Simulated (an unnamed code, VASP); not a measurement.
## SiS2 in VASP and in the unnamed code

```
Si S
1.0
     0.00000    2.94697    2.94697
     2.94697    0.00000    2.94697
     2.94697    2.94697    0.00000
Si S
1 2
Direct
  0.00000 0.00000 0.00000
  0.25000 0.25000 0.25000
  0.75000 0.75000 0.75000
```

Alike in both runs: task single point; functional PBE; k mesh 6 × 6 × 6; occupations fermi-dirac, width 0.02 eV; collinear spin.

|  | VASP | unnamed code |
| --- | --- | --- |
| version | VASP 6.6.1 | unnamed code |
| potentials or method | VASP PAW PBE potentials, release 64 (Si, S) | plane waves |
| plane-wave cutoff (eV) | 500 | 420 |
| valence electrons in the cell | 16 | 16 |

|  | VASP | unnamed code | unnamed code less VASP |
| --- | --- | --- | --- |
| gap on the k mesh at the Fermi level (eV) | none | none | - |
| pressure (GPa) | 0.5 | 0.6 | +0.08 |
| net moment per atom (μB) | 0.00 | 0.00 | 0.000 |

A gap of «none» marks a metal or a gap that the smearing closes. The unnamed code's warnings: moment headroom below auto, seeded moment not kept.

Run times:

- unnamed code: 2 s of wall time on 4 threads of an Arm Neoverse N1, started by `dft run input.yaml --threads 4 --pin off --max-ram 3686MiB --backend cpu --events-out ev --progress --plain --runs-dir out`.

Each time is that of a single run on a host shared with other jobs, which can slow it. A run may also have computed things that aren't shown. The unnamed code was a development build.
